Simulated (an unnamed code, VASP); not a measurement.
# FeSe: VASP beside the unnamed code

The input INCAR:

```
SYSTEM = FeSe
PREC = Accurate ; ENCUT = 520
EDIFF = 1E-6 ; ISMEAR = -1
SIGMA = 0.1 ; LREAL = .FALSE.
LASPH = .TRUE. ; NELM = 200
ALGO = Normal ; ISIF = 2
LWAVE = .FALSE. ; LCHARG = .FALSE.
ISPIN = 2 ; MAGMOM = 4 0
LORBIT = 11 ; LMAXMIX = 4
GGA = PE ; NBANDS = 18
GGA_COMPAT = .FALSE.
```

KPOINTS

```
regular mesh
0
G
  1 1 1
  0 0 0
```

POSCAR

```
FeSe
1.0
   11.0000000000      0.0000000000      0.0000000000
    0.0000000000     11.0000000000      0.0000000000
    0.0000000000      0.0000000000     11.0000000000
Fe Se
1 1
Direct
    0.5000000000      0.5000000000      0.4000000000
    0.5000000000      0.5000000000      0.6000000000
```

Input for the unnamed code:

```yaml
crystal:
  lattice:
    - [11.0, 0, 0]
    - [0, 11.0, 0]
    - [0, 0, 11.0]
  atoms:
    - { symbol: Fe, position: [0.5, 0.5, 0.4], spin: 4.0 }
    - { symbol: Se, position: [0.5, 0.5, 0.6] }
kpoints:
  mp_grid: { grid: [1, 1, 1], shift: [0, 0, 0] }
hamiltonian:
  xc: pbe
  pseudopotentials: { kind: paw, source: dft, level: accurate }
magnetization:
  spin_polarized: true
scf:
  occupations: { method: fermi_dirac }
```

Alike in both runs: task single point; functional PBE; k mesh 1 × 1 × 1; collinear spin.

```csv
,VASP,unnamed code
version,VASP 6.6.1,unnamed-code development build
potentials or method,"VASP PAW PBE potentials, release 64 (Fe, Se), cutoff 520 eV",scalar-relativistic
occupations,"fermi-dirac, width 0.1 eV",fermi-dirac
```

```tsv
	VASP	unnamed code	unnamed code less VASP
net moment per atom (μB)	2.00	2.00	+0.004
size of the moment on the site where the two differ most (μB)	3.20	2.94	-0.256
```

Site moments also hang on the region over which each program counts them.
